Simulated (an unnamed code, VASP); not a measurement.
# Ru: VASP beside the unnamed code

```xyz
2
Lattice="3.1117 0.0000 0.0000 -1.5558 1.9918 0.0000 0.0000 0.0000 4.2819" Properties=species:S:1:pos:R:3 pbc="T T T"
Ru    0.0000    1.3279    1.0705
Ru    1.5558    0.6639    3.2114
```

Change from the starting cell: strain +0.1500 x Voigt [1, -1, 0, 0, 0, 0], atoms carried along.

Alike in both runs: task single point; functional PBEsol; k mesh 24 × 24 × 12; occupations gaussian, width 0.15 eV; no spin polarisation.

|  | VASP | unnamed code |
| --- | --- | --- |
| version | VASP 6.6.1 | unnamed code |
| potentials or method | VASP PAW PBE potentials, release 64 (Ru_pv) | scalar-relativistic, plane waves, PAW |
| plane-wave cutoff (eV) | 520 | 420 |
| valence electrons in the cell | 28 | 32 |

The unnamed code gave:

```
gap on the k mesh at the Fermi level (eV)                     : none
pressure (GPa)                                                : 17.0
traceless stress, the component that is largest in VASP (GPa) : 32.89
rms of the force components (eV/Å)                            : 0.690
```

**Question.** What did VASP give for the same quantities?

**Answer.** gap on the k mesh at the Fermi level (eV): none; pressure (GPa): 17.2; traceless stress, the component that is largest in VASP (GPa): 32.92; rms of the force components (eV/Å): 0.694.

VASP's potentials were made for PBE, not for PBEsol. Atom by atom the forces differ by 0.004 eV/Å (rms over components). A gap of «none» marks a metal or a gap that the smearing closes. VASP's potentials hold 28 valence electrons a cell and the unnamed code's 32, so a difference there can come from the potentials and not from the codes.

Cost of the runs:

- unnamed code: 58 s of wall time on 1 thread of an Intel Xeon at 2.5 GHz (Skylake/Cascade Lake), started by `dft run input.yaml --threads 1 --pin off --max-ram 2560MiB --backend cpu --events-out ev --progress --plain --runs-dir out`.

Each time is that of a single run on a host shared with other jobs, which can slow it. A time includes anything else that the run computed. The unnamed code was a development build.
